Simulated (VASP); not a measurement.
LuAlN2, 4 atoms in the cell. Symmetry: R-3m, No. 166, trigonal system. Conventional cell: a = 3.140 Å, b = 3.140 Å, c = 15.186 Å, α = 90.00°, β = 90.00°, γ = 120.00°. Al (site symmetry -3m) has 6 N at 2.13 Å within 2.8 Å. Lu (site symmetry -3m) has 6 N at 2.30 Å and 6 Al at 3.11 Å and 6 Lu at 3.14 Å within 3.2 Å. N (site symmetry 3m) has 3 Al at 2.13 Å and 3 Lu at 2.30 Å and 3 N at 2.88 Å within 2.9 Å. 

| Property | Result |
| --- | --- |
| Program | VASP 6.6.1 |
| Task | single point |
| Functional | HSE06 |
| Potentials or basis | VASP PAW PBE potentials, release 64 (Al, Lu, N) |
| Cutoff | 520 eV |
| k mesh | 6 × 6 × 6 |
| Occupations | gaussian, width 0.01 eV |
| Spin | no spin polarisation |
| Dipole correction | no |
| Grid for exact exchange (PRECFOCK) | Normal |
| Further INCAR settings | ALGO = Normal; EDIFF = 1e-06; NBANDS = 27 |
| Share of exact exchange | 0.25 |
| Screening parameter | 0.2079 1/Å |

Potentials or basis: VASP PAW PBE potentials, release 64 (Al, Lu, N).

Command:

```bash
$ cat potpaw_PBE.64/Al/POTCAR potpaw_PBE.64/Lu/POTCAR potpaw_PBE.64/N/POTCAR > POTCAR
$ cp INCAR.step1 INCAR
$ mpirun -np 4 vasp_std > vasp.out
$ cp INCAR.step2 INCAR
$ mpirun -np 4 vasp_std > vasp.out
```

Hardware: 4 MPI ranks on Intel(R) Xeon(R) 6975P-C (Granite Rapids), on a shared host.

Question: Estimate the wall time of this run.

Answer: It took 2.2 h on 4 MPI ranks on Intel(R) Xeon(R) 6975P-C (Granite Rapids), with other jobs on the host, peak memory 0.39 GiB a rank. Counts: k points 32.
